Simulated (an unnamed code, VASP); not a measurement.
# KTaO3 in VASP and in the unnamed code

Contents of POSCAR:

```
KTaO3
1.0
    4.0811814593      0.0000000000      0.0000000000
    0.0000000000      4.0811814593      0.0000000000
    0.0000000000      0.0000000000      4.0811814593
K Ta O
1 1 3
Direct
    0.0000000000      0.0000000000      0.0000000000
    0.5000000000      0.5000000000      0.5000000000
    0.0000000000      0.5000000000      0.5000000000
    0.5000000000      0.5000000000      0.0000000000
    0.5000000000      0.0000000000      0.5000000000
```

Contents of INCAR.step1:

```
SYSTEM = KTaO3
PREC = Accurate
ENCUT = 520
ISMEAR = 0
SIGMA = 0.05
LREAL = .False.
LASPH = .True.
NELM = 80
NBANDS = 27
GGA = PE
ALGO = Normal
EDIFF = 1E-4
LWAVE = .True.
LCHARG = .False.
```

The input INCAR.step2:

```
SYSTEM = KTaO3
PREC = Accurate
ENCUT = 520
EDIFF = 1E-6
ISMEAR = 0
SIGMA = 0.05
LREAL = .False.
LASPH = .True.
NELM = 80
ALGO = Normal
ISIF = 2
LWAVE = .False.
LCHARG = .False.
METAGGA = R2SCAN
LMIXTAU = .True.
NBANDS = 27
ISTART = 1
```

The input KPOINTS:

```
regular mesh
0
Gamma
  6 6 6
  0 0 0
```

Input for the unnamed code:

```yaml
crystal:
  lattice:
    - [4.0811814593, 0.0, 0.0]
    - [0.0, 4.0811814593, 0.0]
    - [0.0, 0.0, 4.0811814593]
  atoms:
    - { symbol: K, position: [0.0, 0.0, 0.0] }
    - { symbol: Ta, position: [0.5, 0.5, 0.5] }
    - { symbol: O, position: [0.0, 0.5, 0.5] }
    - { symbol: O, position: [0.5, 0.5, 0.0] }
    - { symbol: O, position: [0.5, 0.0, 0.5] }
basis:
  ecutwfc: 500
  ecutrho_ratio: 4
kpoints:
  mp_grid: { grid: [6, 6, 6] }
hamiltonian:
  xc: r2scan
scf:
  occupations: { method: gaussian, width: 0.05 }
output:
  forces: true
  stress: true
  eigenvalues: true
```

Alike in both runs: task single point; functional r2SCAN; k mesh 6 × 6 × 6; occupations gaussian, width 0.05 eV; no spin polarisation.

|  | VASP | unnamed code |
| --- | --- | --- |
| version | VASP 6.6.1 | unnamed code |
| potentials or method | VASP PAW PBE potentials, release 64 (K_sv, Ta_pv, O) | scalar-relativistic, plane waves, PAW |
| plane-wave cutoff (eV) | 520 | 500 |
| valence electrons in the cell | 38 | 40 |

```tsv
	VASP	unnamed code	unnamed code less VASP
gap on the k mesh at the Fermi level (eV)	2.42	2.44	+0.026
least direct gap on the mesh (eV)	3.08	3.10	+0.017
pressure (GPa)	-11.5	-12.2	-0.65
```

VASP's potentials were made for PBE, not for r2SCAN. VASP's potentials hold 38 valence electrons a cell and the unnamed code's 40, so a difference there can come from the potentials and not from the codes.

Spin-orbit coupling is off throughout.

Time and hardware:

|  | VASP | unnamed code |
| --- | --- | --- |
| wall time | not given | 1.7 s |
| run on | 1 core | 4 threads |
| processor | Intel Xeon Platinum 8488C (Sapphire Rapids) | Arm Neoverse V1 |
| launch command | `mpirun -np 1 vasp_std > vasp.out` | `dft run input.yaml --threads 4 --pin off --max-ram 7168MiB --backend cpu --events-out ev --progress --plain --runs-dir out` |

Each time is that of a single run on a host shared with other jobs, which can slow it. A run may also have computed things that aren't shown. The unnamed code was a development build.
